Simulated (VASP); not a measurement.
Write the native input for VASP 6.6.1 that does the following.

- Task: single point
- Functional: PBE
- Potentials or basis: VASP PAW PBE potentials, release 64 (Ta_pv)
- Cutoff: 520 eV
- k mesh: 22 × 22 × 1
- Occupations: gaussian, width 0.1 eV
- Spin: no spin polarisation
- Dipole correction: yes
- Further INCAR settings: ALGO = Normal; EDIFF = 1e-06; NBANDS = 12

The structure of Ta lies in POSCAR:

```
Ta
1.0
    2.6154095793      0.0000000000      0.0000000000
    0.0000000000      2.6154095793      0.0000000000
    0.0000000000      0.0000000000     23.8000000000
Ta
1
Direct
    0.5000000000      0.5000000000      0.2941176471
```

These files were run (other wordings do the same):

INCAR

```
SYSTEM = Ta
PREC     = Accurate       ! precision mode
ENCUT    = 520            ! plane-wave cutoff, eV
EDIFF    = 1E-6           ! SCF threshold, eV
ISMEAR   = 0              ! smearing method
SIGMA    = 0.1            ! smearing width, eV
LREAL    = .False.        ! projectors in reciprocal space
LASPH    = .True.         ! aspherical terms in the spheres
NELM     = 100            ! most SCF steps
ALGO     = Normal         ! electronic algorithm
ISIF     = 2              ! what is computed and relaxed
LWAVE    = .False.        ! write WAVECAR
LCHARG   = .True.         ! write CHGCAR
LDIPOL   = .True.       
IDIPOL   = 3            
DIPOL    = 0.5 0.5 0.294
GGA      = PE             ! functional
LELF     = .True.         ! ELF
LVHAR    = .True.       
LVACPOTAV= .True.       
NBANDS   = 12             ! bands
```

KPOINTS

```
Automatic mesh
0
Gamma
  22 22 1
  0 0 0
```

Potentials or basis: VASP PAW PBE potentials, release 64 (Ta_pv).

Command:

```bash
$ cat potpaw_PBE.64/Ta_pv/POTCAR > POTCAR
$ mpirun -np 1 vasp_std > vasp.out
```

Run time: 4.3 min on 1 thread of AMD EPYC 7R13 (shared host), peak memory 0.31 GiB.
